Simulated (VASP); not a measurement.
Write the native input for VASP 6.6.1 that does the following.

| Property | Result |
| --- | --- |
| Task | single point |
| Functional | LDA |
| Potentials or basis | VASP PAW LDA potentials, release 64 (Se, W_sv) |
| Cutoff | 400 eV |
| k mesh | 12 × 12 × 1 |
| Occupations | gaussian, width 0.04 eV |
| Spin | no spin polarisation |
| Dipole correction | yes |
| Further INCAR settings | ALGO = Normal; EDIFF = 1e-06; NBANDS = 20; NELMDL = -8 |

The structure of WSe2 lies in POSCAR:

```
WSe2
1.0
    3.2472423422      0.0000000000      0.0000000000
   -1.6236211711      2.8121943606      0.0000000000
    0.0000000000      0.0000000000     25.1431778547
Se W
2 1
Direct
    0.6666666667      0.3333333333      0.5791588502
    0.6666666667      0.3333333333      0.7122282799
    0.0000000000      1.0000000000      0.6459186926
```

These files were run (other wordings do the same):

INCAR

```
PREC     = Accurate       # precision mode
ENCUT    = 400            # plane-wave cutoff, eV
EDIFF    = 1E-6           # SCF threshold, eV
ISMEAR   = 0              # smearing method
SIGMA    = 0.04           # smearing width, eV
LREAL    = False          # projectors in reciprocal space
LASPH    = True           # aspherical terms in the spheres
NELM     = 120            # most SCF steps
ALGO     = Normal         # electronic algorithm
ISIF     = 2              # what is computed and relaxed
LWAVE    = False          # write WAVECAR
LCHARG   = True           # write CHGCAR
LDIPOL   = True         
IDIPOL   = 3            
DIPOL    = 0.5 0.5 0.646
GGA      = CA             # functional
LELF     = True           # ELF
LVHAR    = True         
LVACPOTAV= True         
NBANDS   = 20             # bands
GGA_COMPAT= False        
NELMDL   = -8
```

KPOINTS

```
Automatic mesh
0
Gamma
  12 12 1
```

Potentials or basis: VASP PAW LDA potentials, release 64 (Se, W_sv).

Command:

```console
$ cat potpaw_LDA.64/Se/POTCAR potpaw_LDA.64/W_sv/POTCAR > POTCAR
$ mpirun -np 1 vasp_std > vasp.out
```

It gave:

```yaml
Largest_force: 0.171 eV/Å
Band_gap_on_the_k_mesh: 1.67 eV (least direct gap 1.77 eV)
```

Caveat: spin-orbit coupling is left out, which moves the levels of the heavy elements.

It took 90 s on 1 thread of Intel(R) Xeon(R) Processor (Emerald Rapids), on a shared host, peak memory 0.26 GiB.
